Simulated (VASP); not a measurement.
# TmF2 (P-3m1) in VASP: single point with PBEsol

Aim: the single point of TmF2 with PBEsol.

Program: VASP 6.6.1. These are calculated values, not measurements. Logs are shortened: lines on timing, memory, paths and dates and some standing lists are left out, and cuts for length are marked.

**1. The cell of the first run**

It takes space group P-3m1 (No. 164, trigonal). Conventional cell: a = 3.689 Å, b = 3.689 Å, c = 4.682 Å, α = 90.00°, β = 90.00°, γ = 120.00°. Within 3.1 Å of Tm (site symmetry -3m) lie 6 F at 2.31 Å. Within 3.1 Å of F (site symmetry 3m) lie 3 Tm at 2.31 Å and 3 F at 2.80 Å.

**2. Single point, PBEsol, collinear spin, ferromagnetic start**

POSCAR reads:

```
TmF2
1.0
    3.6894588615      0.0000000000      0.0000000000
   -1.8447294308      3.1951651003      0.0000000000
    0.0000000000      0.0000000000      4.6821599105
Tm F
1 2
Direct
    0.0000000000      0.0000000000      0.0000000000
    0.3333333333      0.6666666667      0.1935323336
    0.6666666667      0.3333333333      0.8064676664
```

INCAR.step1 reads:

```
SYSTEM = TmF2
PREC = Accurate
ENCUT = 520
EDIFF = 1E-6
ISMEAR = 0
SIGMA = 0.05
LREAL = .False.
LASPH = .True.
NELM = 200
ALGO = Normal
ISIF = 2
LWAVE = .False.
LCHARG = .True.
ISPIN = 2
MAGMOM = 1.28 0 0
LMAXMIX = 6
GGA = PS
NBANDS = 30
GGA_COMPAT = .False.
NEDOS = 2001
LORBIT = 11
```

KPOINTS.step1 reads:

```
regular mesh
0
Gamma
  10 10 6
  0 0 0
```

INCAR.step2 reads:

```
SYSTEM = TmF2
PREC = Accurate
ENCUT = 520
EDIFF = 1E-6
ISMEAR = -5
SIGMA = 0.05
LREAL = .False.
LASPH = .True.
NELM = 200
ALGO = Normal
ISIF = 2
LWAVE = .False.
LCHARG = .False.
ISPIN = 2
MAGMOM = 1.28 0 0
LORBIT = 10
LMAXMIX = 6
GGA = PS
NBANDS = 30
NEDOS = 2001
ICHARG = 11
GGA_COMPAT = .False.
```

KPOINTS.step2 reads:

```
regular mesh
0
Gamma
  15 15 9
  0 0 0
```

Potentials or basis: VASP PAW PBE potentials, release 64 (Tm, F).

Run with:

```
> cat potpaw_PBE.64/Tm/POTCAR potpaw_PBE.64/F/POTCAR > POTCAR
> cp INCAR.step1 INCAR
> cp KPOINTS.step1 KPOINTS
> mpirun -np 1 vasp_std > vasp.out
> cp INCAR.step2 INCAR
> cp KPOINTS.step2 KPOINTS
> mpirun -np 1 vasp_std > vasp.out
```

OUTCAR:

```text
SYSTEM = TmF2
   PREC = Accurate
   ENCUT = 520
   EDIFF = 1E-6
   ISMEAR = -5
   LREAL = .False.
   LASPH = .True.
   NELM = 200
   ISIF = 2
   ISPIN = 2
   LORBIT = 10
   GGA = PS
   ICHARG = 11

 ion  position               nearest neighbor table
   1  0.000  0.000  0.000-   2 2.31   3 2.31   3 2.31   2 2.31   3 2.31   2 2.31
   2  0.333  0.667  0.194-   1 2.31   1 2.31   1 2.31
   3  0.667  0.333  0.806-   1 2.31   1 2.31   1 2.31

  LATTYP: Found a hexagonal cell.
 ALAT       =     3.6894588615
 C/A-ratio  =     1.2690641328

  Lattice vectors:

 A1 = (   3.6894588615,   0.0000000000,   0.0000000000)
 A2 = (  -1.8447294308,   3.1951651003,   0.0000000000)
 A3 = (   0.0000000000,   0.0000000000,   4.6821599105)

Analysis of symmetry for initial positions (statically):
=====================================================================
 Subroutine PRICEL returns:
 Original cell was already a primitive cell.

 Routine SETGRP: Setting up the symmetry group for a
 hexagonal supercell.

 Subroutine GETGRP returns: Found 12 space group operations
 (whereof 12 operations were pure point group operations)
 out of a pool of 24 trial point group operations.

The static configuration has the point symmetry D_3d.

Analysis of symmetry for dynamics (positions and initial velocities):
=====================================================================
 Subroutine PRICEL returns:
 Original cell was already a primitive cell.

 Routine SETGRP: Setting up the symmetry group for a
 hexagonal supercell.

 Subroutine GETGRP returns: Found 12 space group operations
 (whereof 12 operations were pure point group operations)
 out of a pool of 24 trial point group operations.

The dynamic configuration has the point symmetry D_3d.

Analysis of structural, dynamic, and magnetic symmetry:
=====================================================================
 Subroutine PRICEL returns:
 Original cell was already a primitive cell.

 Routine SETGRP: Setting up the symmetry group for a
 hexagonal supercell.

 Subroutine GETGRP returns: Found 12 space group operations
 (whereof 12 operations were pure point group operations)
 out of a pool of 24 trial point group operations.

The overall configuration has the point symmetry D_3d.

 Subroutine INISYM returns: Found 12 space group operations
[... 123 lines left out ...]
  Fermi-wavevector in a.u.,A,eV,Ry     =   1.432764  2.707531 27.930213  2.052813
  Thomas-Fermi vector in A             =   2.552356
   LORBIT       =     10    0 simple, 1 ext, 2 COOP (PROOUT), +10 PAW based schemes
   GGA     = PS    functional components
   LHFCALC =     F    Hartree Fock is set to
   AEXX    =    0.0000 exact exchange contribution
   IVDW    =     0    specifies the selected vdW correction
   LEPSILON=     F    determine dielectric tensor
   LRPA    =     F    only Hartree local field effects (RPA)
 spin polarized calculation
 Fermi weights with tetrahedron method with Bloechl corrections
  energy-cutoff  :      520.00
  volume of cell :       55.20
 maximum number of plane-waves:      1509

 number of electron      37.0000003 magnetization       1.1851674

 Free energy of the ion-electron system (eV)
  ---------------------------------------------------
  ext. energy  EPLUGINS =         0.00000000
  ---------------------------------------------------
  free energy    TOTEN  =       -18.84991432 eV

  energy without entropy =      -18.84991432  energy(sigma->0) =      -18.84991432

 E-fermi :   2.9792     XC(G=0):  -9.1516

 val. band max:        2.9831405185   @ k =   0.0667   0.0667   0.3333
 cond. band min:       2.9615692876   @ k =   0.1333   0.1333   0.0000
 fundamental gap:     -0.0215712309
 Fermi energy:         2.9792340392

 spin component 1

 k-point     1 :       0.0000    0.0000    0.0000
  band No.  band energies     occupation
      1     -48.0424      1.00000
      2     -23.4507      1.00000
      3     -23.3205      1.00000
      4     -21.3795      1.00000
      5     -21.3794      1.00000
      6     -20.8051      1.00000
[... 781 lines left out ...]
     29      14.3651      0.00000
     30      15.6205      0.00000

 [... further k-points ...]

 spin component 2

 k-point     1 :       0.0000    0.0000    0.0000
  band No.  band energies     occupation
      1     -47.5287      1.00000
      2     -23.3870      1.00000
      3     -23.3111      1.00000
      4     -21.0081      1.00000
      5     -21.0081      1.00000
      6     -20.5391      1.00000
[... 781 lines left out ...]
     29      14.4006      0.00000
     30      15.7210      0.00000

 [... further k-points ...]

------------------------ aborting loop because EDIFF is reached ----------------------------------------

  FORCE on cell =-STRESS in cart. coord.  units (eV):
  Direction    XX          YY          ZZ          XY          YZ          ZX
  --------------------------------------------------------------------------------------
  -------------------------------------------------------------------------------------
  Total       -3.2051178     -3.2051178     -3.3203534      0.0000000     -0.0000000     -0.0000000
  in kB      -93.0362847    -93.0362847    -96.3812759      0.0000000     -0.0000000     -0.0000000
  external PRESSURE =     -94.1512818 kB  Pullay stress =       0.0000000 kB

 VOLUME and BASIS-vectors are now :
 -----------------------------------------------------------------------------
  energy-cutoff  :      520.00
  volume of cell :       55.20
      direct lattice vectors                 reciprocal lattice vectors
     3.689458861  0.000000000  0.000000000     0.271042458  0.156486436  0.000000000
    -1.844729431  3.195165100  0.000000000     0.000000000  0.312972873  0.000000000
     0.000000000  0.000000000  4.682159911     0.000000000  0.000000000  0.213576644

 POSITION                                       TOTAL-FORCE (eV/Angst)
 -----------------------------------------------------------------------------------
      0.00000      0.00000      0.00000         0.000000      0.000000      0.000000
     -0.00000      2.13011      0.90615        -0.000000     -0.000000     -0.005845
      1.84473      1.06506      3.77601         0.000000      0.000000      0.005845
 -----------------------------------------------------------------------------------
    total drift:                                0.000000      0.000000     -0.000000

  FREE ENERGIE OF THE ION-ELECTRON SYSTEM (eV)
  ---------------------------------------------------
  free  energy   TOTEN  =       -18.8499143219 eV

  energy  without entropy=      -18.8499143219  energy(sigma->0) =      -18.84991432

 total charge

# of ion       s       p       d       f       tot
--------------------------------------------------
    1        2.085   6.003   0.292  12.734  21.114
    2        1.735   4.354   0.000   0.000   6.089
    3        1.735   4.354   0.000   0.000   6.089
--------------------------------------------------
tot          5.556  14.710   0.292  12.734  33.292

 magnetization (x)

# of ion       s       p       d       f       tot
--------------------------------------------------
    1        0.001  -0.015   0.000   1.169   1.155
    2        0.000   0.003   0.000   0.000   0.004
    3        0.000   0.003   0.000   0.000   0.004
--------------------------------------------------
tot          0.001  -0.008   0.000   1.169   1.162
```

Wall time 31 min (1 thread of Oxide Virtual Turin-like, shared host); peak memory 0.56 GiB.

What came out:

```
Net moment                                            : 1.19 μB per cell
Site moments                                          : Tm +1.16; F +0.00 μB
Valence electrons inside the program's atomic spheres : Tm 21.11; F 6.09
```

Caveat: the magnetic or orbital state may not be the lowest; the PAW data sets were made with another functional, which shifts forces and pressure a little; spin-orbit coupling is left out, which moves the levels of the heavy elements; semilocal functionals describe open f shells poorly, which spoils levels, moments and volumes. The state reached can hang on the start; a lower one may exist.
